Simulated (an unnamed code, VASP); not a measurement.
AlMo3C: VASP beside the unnamed code

```
Al Mo C
1.0
     2.96354    0.00000    0.00000
     0.00000    2.96354    0.00000
     0.00000    0.00000    8.20741
Al Mo C
1 3 1
Direct
  0.00000 0.00000 0.00000
  0.00000 0.00000 0.50000
  0.00000 0.50000 0.75216
  0.50000 0.00000 0.24784
  0.50000 0.50000 0.00000
```

Alike in both runs: functional PBE; k mesh 4 × 4 × 4; occupations gaussian, width 0.1 eV; no spin polarisation.

The unnamed code relaxed the structure, and its values are those at the end. VASP's run is a single point on that final structure, the one shown.

|  | VASP | unnamed code |
| --- | --- | --- |
| version | VASP 6.6.1 | unnamed code |
| potentials or method | VASP PAW PBE potentials, release 64 (Al, Mo_sv, C) | scalar-relativistic, plane waves, PAW |
| plane-wave cutoff (eV) | 520 | 420 |
| valence electrons in the cell | 49 | 49 |

VASP gave:

* gap on the k mesh at the Fermi level (eV): none
* pressure (GPa): 0.5
* rms of the force components (eV/Å): 0.007

Which values does the unnamed code return?

gap on the k mesh at the Fermi level (eV): none; pressure (GPa): 0.2; rms of the force components (eV/Å): 0.001.

A gap of «none» marks a metal or a gap that the smearing closes.

The k mesh is coarse, so the values compare programs but aren't converged.

Cost of the runs:

- unnamed code: 105 s of wall time on 1 thread of an Arm Neoverse V1, started by `dft run input.yaml --threads 1 --pin off --max-ram 2560MiB --backend cpu --events-out ev --progress --plain --runs-dir out`.

Each run was timed once on a host shared with other jobs, which can slow it. The unnamed code's time covers its whole relaxation, of 23 steps. The unnamed code was a development build. These times show the scale of the cost.
